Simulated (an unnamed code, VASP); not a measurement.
## Two plane-wave programs on Cu6H

```xyz
14
Lattice="5.1332 0.0000 0.0000 0.0000 5.1332 0.0000 0.0000 0.0000 21.5289" Properties=species:S:1:pos:R:3 pbc="T T T"
Cu    1.2833    1.2833    4.0000
Cu    1.2833    3.8499    4.0000
Cu    3.8499    1.2833    4.0000
Cu    3.8499    3.8499    4.0000
Cu    0.0000    0.0000    5.7645
Cu    0.0000    2.5666    5.7645
Cu    2.5666    0.0000    5.7645
Cu    2.5666    2.5666    5.7645
Cu    1.2833    1.2833    7.5289
Cu    1.2833    3.8499    7.5289
Cu    3.8499    1.2833    7.5289
Cu    3.8499    3.8499    7.5289
H     0.8238    5.1332    7.9789
H     1.7428    5.1332    7.9789
```

Alike in both runs: task single point; functional PBE; k mesh 5 × 5 × 1; occupations gaussian, width 0.1 eV; no spin polarisation.

|  | VASP | unnamed code |
| --- | --- | --- |
| version | VASP 6.6.1 | unnamed code |
| potentials or method | VASP PAW PBE potentials, release 64 (Cu, H) | scalar-relativistic, plane waves, PAW |
| plane-wave cutoff (eV) | 520 | 420 |
| valence electrons in the cell | 134 | 230 |

The unnamed code gave:

| Property | Result |
| --- | --- |
| gap on the k mesh at the Fermi level (eV) | none |
| rms of the force components (eV/Å) | 1.342 |

Problem. What did VASP give for the same quantities?

Solution. gap on the k mesh at the Fermi level (eV): none; rms of the force components (eV/Å): 1.367.

Atom by atom the forces differ by 0.028 eV/Å (rms over components). A gap of «none» marks a metal or a gap that the smearing closes. VASP's potentials hold 134 valence electrons a cell and the unnamed code's 230, so a difference there can come from the potentials and not from the codes.

Time and hardware:

- unnamed code: 19 s of wall time on 4 threads of an Arm Neoverse V2, started by `dft run input.yaml --threads 4 --pin off --max-ram 12288MiB --backend cpu --events-out ev --progress --plain --runs-dir out`.

Each time is that of a single run on a shared host, so it is rough. A time includes anything else that the run computed. The unnamed code was a development build. These times show the scale of the cost.
